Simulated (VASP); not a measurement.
# BH7C16 in VASP: notebook

The runs below take BH7C16 through single point, with PBE.

All numbers are computed with VASP 6.6.1; they aren't measurements. Logs are shortened: lines on timing, memory, paths and dates and some standing lists are left out, and cuts for length are marked.

### Step 1. The cell of the first run

The cell holds a slab with vacuum, 24 atoms: a = 5.049 Å, b = 5.049 Å, c = 16.676 Å, α = 90.00°, β = 90.00°, γ = 60.00°.

### Step 2. Single point, PBE

Input file INCAR:

```
SYSTEM = BH7C16
PREC = Accurate
ENCUT = 520
EDIFF = 1E-6
ISMEAR = 0
SIGMA = 0.05
LREAL = Auto
LASPH = .TRUE.
NELM = 100
ALGO = Normal
ISIF = 2
LWAVE = .FALSE.
LCHARG = .FALSE.
GGA = PE
NBANDS = 55
```

Input file KPOINTS:

```
regular mesh
0
G
  3 3 1
  0 0 0
```

Input file POSCAR:

```
BH7C16
1.0
    5.0487420000      0.0000000000      0.0000000000
    2.5243710000      4.3723390000      0.0000000000
    0.0000000000      0.0000000000     16.6764260000
H C B
7 16 1
Direct
    0.1666667848      0.1666666285      0.0599648870
    0.6666667848      0.1666666285      0.0599648870
    0.1666666285      0.6666667429      0.0599648870
    0.6666666285      0.6666667429      0.0599648870
    1.0029955893      0.0038528577      0.3470664518
    0.2853761805      0.4307692061      0.4037938944
    0.6973834506      0.4301795904      0.4207269591
    0.1666667848      0.1666666285      0.1259263226
    0.6666667848      0.1666666285      0.1259263226
    0.1666666285      0.6666667429      0.1259263226
    0.6666666285      0.6666667429      0.1259263226
   -0.1666666285      0.3333332571      0.1568252694
    0.3333333715      0.3333332571      0.1568252694
   -0.1666667848      0.8333333715      0.1568252694
    0.3333332152      0.8333333715      0.1568252694
   -0.1633339828      0.3359613699      0.2510916308
    0.3365004427      0.3339949167      0.2535274645
   -0.1635862150      0.8366272606      0.2532742927
    0.3393707482      0.8351948465      0.2522753976
    0.0070079912      0.0025116991      0.2810016367
    0.5056327302      0.0034958406      0.2752821258
    0.0047905993      0.5039229575      0.2683033523
    0.5038890707      0.4998294963      0.2835538022
    0.4997220566      0.4464875665      0.3771462782
```

Potentials or basis: VASP PAW PBE potentials, release 64 (H, C, B).

Launch:

```sh
$ cat potpaw_PBE.64/H/POTCAR potpaw_PBE.64/C/POTCAR potpaw_PBE.64/B/POTCAR > POTCAR
$ mpirun -np 1 vasp_std > vasp.out
```

OUTCAR:

```text
SYSTEM = BH7C16
   PREC = Accurate
   ENCUT = 520
   EDIFF = 1E-6
   ISMEAR = 0
   LREAL = Auto
   LASPH = .TRUE.
   NELM = 100
   ISIF = 2
   GGA = PE

 ion  position               nearest neighbor table
   1  0.167  0.167  0.060-   8 1.10
   2  0.667  0.167  0.060-   9 1.10
   3  0.167  0.667  0.060-  10 1.10
   4  0.667  0.667  0.060-  11 1.10
   5  0.003  0.004  0.347-  20 1.10
   6  0.285  0.431  0.404-  24 1.21
   7  0.697  0.430  0.421-  24 1.20
   8  0.167  0.167  0.126-   1 1.10  13 1.55  15 1.55  12 1.55
   9  0.667  0.167  0.126-   2 1.10  12 1.55  14 1.55  13 1.55
  10  0.167  0.667  0.126-   3 1.10  15 1.55  14 1.55  13 1.55
  11  0.667  0.667  0.126-   4 1.10  14 1.55  15 1.55  12 1.55
  12  0.833  0.333  0.157-   9 1.55   8 1.55  11 1.55  16 1.57
  13  0.333  0.333  0.157-   8 1.55   9 1.55  10 1.55  17 1.61
  14  0.833  0.833  0.157-  11 1.55   9 1.55  10 1.55  18 1.61
  15  0.333  0.833  0.157-  10 1.55   8 1.55  11 1.55  19 1.59
  16  0.837  0.336  0.251-  22 1.50  20 1.54  23 1.55  12 1.57
  17  0.337  0.334  0.254-  22 1.47  21 1.49  23 1.54  13 1.61
  18  0.836  0.837  0.253-  22 1.48  21 1.49  20 1.54  14 1.61
  19  0.339  0.835  0.252-  21 1.51  20 1.53  23 1.56  15 1.59
  20  0.007  0.003  0.281-   5 1.10  19 1.53  16 1.54  18 1.54
  21  0.506  0.003  0.275-  17 1.49  18 1.49  19 1.51
  22  0.005  0.504  0.268-  17 1.47  18 1.48  16 1.50
  23  0.504  0.500  0.284-  17 1.54  16 1.55  19 1.56  24 1.59
  24  0.500  0.446  0.377-   7 1.20   6 1.21  23 1.59

  LATTYP: Found a hexagonal cell.
 ALAT       =     5.0487421480
 C/A-ratio  =     3.3030853055

  Lattice vectors:

 A1 = (  -2.5243710000,  -4.3723390000,   0.0000000000)
 A2 = (   5.0487420000,   0.0000000000,   0.0000000000)
 A3 = (   0.0000000000,   0.0000000000,  16.6764260000)

Analysis of symmetry for initial positions (statically):
=====================================================================
 Subroutine PRICEL returns:
 Original cell was already a primitive cell.

 Routine SETGRP: Setting up the symmetry group for a
 hexagonal supercell.

 Subroutine GETGRP returns: Found  1 space group operations
 (whereof  1 operations were pure point group operations)
 out of a pool of 24 trial point group operations.

The static configuration has the point symmetry C_1 .

Analysis of symmetry for dynamics (positions and initial velocities):
=====================================================================
 Subroutine PRICEL returns:
 Original cell was already a primitive cell.

 Routine SETGRP: Setting up the symmetry group for a
 hexagonal supercell.

 Subroutine GETGRP returns: Found  1 space group operations
 (whereof  1 operations were pure point group operations)
 out of a pool of 24 trial point group operations.

The dynamic configuration has the point symmetry C_1 .

 Subroutine INISYM returns: Found  1 space group operations
 (whereof  1 operations are pure point group operations),
 and found     1 'primitive' translations

----------------------------------------------------------------------------------------

                                     Primitive cell

  volume of cell :     368.1290

  direct lattice vectors                    reciprocal lattice vectors
     5.048742000  0.000000000  0.000000000     0.198069143 -0.114355268  0.000000000
     2.524371000  4.372339000  0.000000000     0.000000000  0.228710537  0.000000000
     0.000000000  0.000000000 16.676426000     0.000000000  0.000000000  0.059964887

  length of vectors
     5.048742000  5.048742148 16.676426000     0.228710544  0.228710537  0.059964887

  position of ions in fractional coordinates (direct lattice)
     0.166666785  0.166666629  0.059964887
     0.666666785  0.166666629  0.059964887
     0.166666629  0.666666743  0.059964887
     0.666666629  0.666666743  0.059964887
     0.002995589  0.003852858  0.347066452
     0.285376181  0.430769206  0.403793894
[... 16 lines left out ...]
     0.503889071  0.499829496  0.283553802
     0.499722057  0.446487566  0.377146278

  ion indices of the primitive-cell ions
   primitive index   ion index
                 1           1
                 2           2
                 3           3
                 4           4
                 5           5
                 6           6
[... 16 lines left out ...]
                23          23
                24          24

----------------------------------------------------------------------------------------

 KPOINTS: regular mesh

Automatic generation of k-mesh.
 Grid dimensions read from file:
 generate k-points for:    3    3    1

 Generating k-lattice:

  Cartesian coordinates                     Fractional coordinates (reciprocal lattice)
     0.066023048 -0.038118423  0.000000000     0.333333333 -0.000000000  0.000000000
     0.000000000  0.076236846  0.000000000     0.000000000  0.333333333  0.000000000
     0.000000000  0.000000000  0.059964887     0.000000000  0.000000000  1.000000000

  Length of vectors
     0.076236848  0.076236846  0.059964887

  Shift w.r.t. Gamma in fractional coordinates (k-lattice)
     0.000000000  0.000000000  0.000000000

 Subroutine IBZKPT returns following result:
 ===========================================

 Found      5 irreducible k-points:

 Following reciprocal coordinates:
            Coordinates               Weight
  0.000000  0.000000  0.000000      1.000000
  0.333333  0.000000  0.000000      2.000000
  0.333333  0.333333  0.000000      2.000000
  0.000000  0.333333  0.000000      2.000000
 -0.333333  0.333333  0.000000      2.000000
   k-points           NKPTS =      5   k-points in BZ     NKDIM =      5   number of bands    NBANDS=     55
   number of dos      NEDOS =    301   number of ions     NIONS =     24
   total plane-waves  NPLWV = 201600
   dimension x,y,z NGX =    40 NGY =   40 NGZ =  126
   dimension x,y,z NGXF=    80 NGYF=   80 NGZF=  252
   ions per type =               7  16   1
   NGX,Y,Z   is equivalent  to a cutoff of  13.17, 13.17, 12.56 a.u.
   NGXF,Y,Z  is equivalent  to a cutoff of  26.34, 26.34, 25.12 a.u.
 SYSTEM =  BH7C16
   PREC   = accura    normal or accurate (medium, high low for compatibility)
   ISTART =      0    job   : 0-new  1-cont  2-samecut
   ICHARG =      2    charge: 1-file 2-atom 10-const
   ISPIN  =      1    spin polarized calculation?
   LNONCOLLINEAR =      F non collinear calculations
   LSORBIT =      F    spin-orbit coupling
   LASPH  =      T    aspherical Exc in radial PAW
   ENCUT  =  520.0 eV  38.22 Ry    6.18 a.u.   9.39  9.39 31.01*2*pi/ulx,y,z
   NELM   =    100;   NELMIN=  2; NELMDL= -5     # of ELM steps
   EDIFF  = 0.1E-05   stopping-criterion for ELM
   LREAL  =      T    real-space projection
   EDIFFG = 0.1E-04   stopping-criterion for IOM
   NSW    =      0    number of steps for IOM
   IBRION =     -1    ionic relax: 0-MD 1-quasi-New 2-CG
   NFREE  =      0    steps in history (QN), initial steepest desc. (CG)
   ISIF   =      2    stress and relaxation
   ISYM   =      2    0-nonsym 1-usesym 2-fastsym
   POTIM  = 0.5000    time-step for ionic-motion
   TEBEG  =    0.0;   TEEND  =   0.0 temperature during run
   PSTRESS=    0.0 pullay stress
   NELECT =      74.0000    total number of electrons
   NUPDOWN=      -1.0000    fix difference up-down
   EMIN   =  10.00;   EMAX   =-10.00  energy-range for DOS
   EFERMI =   0.00;   METHOD = LEGACY
   ISMEAR =     0;   SIGMA  =   0.05  broadening in eV -4-tet -1-fermi 0-gaus
   EFERMI_NEDOS =   21; number of points for ismear=-14 and -15
   IALGO  =     38    algorithm
   IMIX   =      4    mixing-type and parameters
     AMIX     =   0.40;   BMIX     =  1.00
     AMIX_MAG =   1.60;   BMIX_MAG =  1.00
  volume/ion in A,a.u.               =      15.34       103.51
  Fermi-wavevector in a.u.,A,eV,Ry     =   0.959000  1.812248 12.513027  0.919682
  Thomas-Fermi vector in A             =   2.088158
   LORBIT       =      0    0 simple, 1 ext, 2 COOP (PROOUT), +10 PAW based schemes
   GGA     = PE    functional components
   LHFCALC =     F    Hartree Fock is set to
   AEXX    =    0.0000 exact exchange contribution
   IVDW    =     0    specifies the selected vdW correction
   LEPSILON=     F    determine dielectric tensor
   LRPA    =     F    only Hartree local field effects (RPA)
 non-spin polarized calculation
 Gauss-broadening in eV      SIGMA  =   0.05
  energy-cutoff  :      520.00
  volume of cell :      368.13
 maximum number of plane-waves:      9916
 NGX is ok and might be reduce to    40

 number of electron      74.0000002 magnetization

 Free energy of the ion-electron system (eV)
  ---------------------------------------------------
  ext. energy  EPLUGINS =         0.00000000
  ---------------------------------------------------
  free energy    TOTEN  =      -172.79340740 eV

  energy without entropy =     -172.79338845  energy(sigma->0) =     -172.79339792

 E-fermi :   0.2658     XC(G=0):  -5.2033

 val. band max:        0.1386434052   @ k =  -0.3333   0.3333   0.0000
 cond. band min:       0.3865153095   @ k =   0.0000   0.0000   0.0000
 fundamental gap:      0.2478719044
 Fermi energy:         0.2658411866

 k-point     1 :       0.0000    0.0000    0.0000
  band No.  band energies     occupation
      1     -20.7079      2.00000
      2     -17.9687      2.00000
      3     -15.5651      2.00000
      4     -15.5126      2.00000
      5     -15.3571      2.00000
      6     -14.5312      2.00000
[... 41 lines left out ...]
     48       5.9342      0.00000
     49       5.9599      0.00000

 k-point     2 :       0.3333    0.0000    0.0000
  band No.  band energies     occupation
      1     -20.0396      2.00000
      2     -18.0643      2.00000
      3     -17.3290      2.00000
      4     -16.2093      2.00000
      5     -16.1674      2.00000
      6     -15.4750      2.00000
[... 41 lines left out ...]
     48       6.5852      0.00000
     49       6.8867      0.00000

 k-point     3 :       0.3333    0.3333    0.0000
  band No.  band energies     occupation
      1     -20.0424      2.00000
      2     -18.0593      2.00000
      3     -17.3348      2.00000
      4     -16.2143      2.00000
      5     -16.1512      2.00000
      6     -15.4786      2.00000
[... 41 lines left out ...]
     48       6.5440      0.00000
     49       6.5883      0.00000

 k-point     4 :       0.0000    0.3333    0.0000
  band No.  band energies     occupation
      1     -20.0389      2.00000
      2     -18.0670      2.00000
      3     -17.3331      2.00000
      4     -16.2128      2.00000
      5     -16.1542      2.00000
      6     -15.4738      2.00000
[... 41 lines left out ...]
     48       6.3810      0.00000
     49       6.7746      0.00000

 k-point     5 :      -0.3333    0.3333    0.0000
  band No.  band energies     occupation
      1     -18.8888      2.00000
      2     -18.6874      2.00000
      3     -18.5493      2.00000
      4     -16.1718      2.00000
      5     -16.1053      2.00000
      6     -15.9637      2.00000
[... 41 lines left out ...]
     48       6.7963      0.00000
     49       6.9760      0.00000
 [bands above 49 left out]

------------------------ aborting loop because EDIFF is reached ----------------------------------------

  FORCE on cell =-STRESS in cart. coord.  units (eV):
  Direction    XX          YY          ZZ          XY          YZ          ZX
  --------------------------------------------------------------------------------------
  -------------------------------------------------------------------------------------
  Total        0.4995796      1.3870868     -1.8123528     -1.7007293     -0.0465179     -0.1117255
  in kB        2.1742792      6.0369036     -7.8877536     -7.4019441     -0.2024559     -0.4862537
  external PRESSURE =       0.1078097 kB  Pullay stress =       0.0000000 kB

 VOLUME and BASIS-vectors are now :
 -----------------------------------------------------------------------------
  energy-cutoff  :      520.00
  volume of cell :      368.13
      direct lattice vectors                 reciprocal lattice vectors
     5.048742000  0.000000000  0.000000000     0.198069143 -0.114355268  0.000000000
     2.524371000  4.372339000  0.000000000     0.000000000  0.228710537  0.000000000
     0.000000000  0.000000000 16.676426000     0.000000000  0.000000000  0.059964887

 POSITION                                       TOTAL-FORCE (eV/Angst)
 -----------------------------------------------------------------------------------
      1.26219      0.72872      1.00000         0.020590      0.004959     -0.133210
      3.78656      0.72872      1.00000        -0.049948      0.014839     -0.104456
      2.52437      2.91489      1.00000        -0.011872     -0.035783     -0.123757
      5.04874      2.91489      1.00000         0.040728      0.013087     -0.145677
      0.02485      0.01685      5.78783         0.007774     -0.002207      0.020098
      2.52821      1.88347      6.73384         0.014998      0.027937      0.018993
[... 16 lines left out ...]
      3.80576      2.18542      4.72866         0.021491      0.044427     -0.072382
      3.65007      1.95220      6.28945        -0.058234     -0.109588      0.111777
 -----------------------------------------------------------------------------------
    total drift:                               -0.011076     -0.014123     -0.074565

  FREE ENERGIE OF THE ION-ELECTRON SYSTEM (eV)
  ---------------------------------------------------
  free  energy   TOTEN  =      -172.7934074003 eV

  energy  without entropy=     -172.7933884490  energy(sigma->0) =     -172.79339792
```

Run time: 11 min. Hardware: 1 thread of Intel Xeon 8259CL, shared host; peak memory 0.47 GiB.

What came out:

```
Free energy            : -172.7934 eV
Largest force          : 1.600 eV/Å
Band gap on the k mesh : 0.25 eV (least direct gap 0.58 eV)
```

Forces on the atoms (eV/Å):
```
H    0.021  0.005 -0.133
H   -0.050  0.015 -0.104
H   -0.012 -0.036 -0.124
H    0.041  0.013 -0.146
H    0.008 -0.002  0.020
H    0.015  0.028  0.019
H    0.016  0.026  0.031
C   -0.011 -0.039  1.342
C    0.074 -0.015  1.386
C    0.075  0.104  1.263
C   -0.048  0.022  1.295
C   -0.128 -0.009 -1.125
C   -0.219  0.041 -1.584
C    0.243  0.088 -1.554
C    0.054 -0.206 -0.584
C   -0.003 -0.031  0.014
C   -0.038 -0.009 -0.093
C    0.001  0.043  0.036
C   -0.012  0.009 -0.028
C    0.015  0.006  0.003
C   -0.010  0.035  0.014
C    0.006 -0.024  0.012
C    0.021  0.044 -0.072
B   -0.058 -0.110  0.112
```

Levels at points of the mesh, in eV from the valence-band top:
```tsv
k point	band 33	band 34	band 35	band 36	band 37	band 38	band 39	band 40	band 41	band 42
(0.00, 0.00, 0.00)	-2.65	-2.52	-1.34	-1.33	-0.49	0.25	2.21	2.34	3.87	4.70
```

Caveat: the k points lie up to 0.48 Å⁻¹ apart; there is no dipole correction, which matters where the two faces differ.

(Part 1 of 2 ends here.)
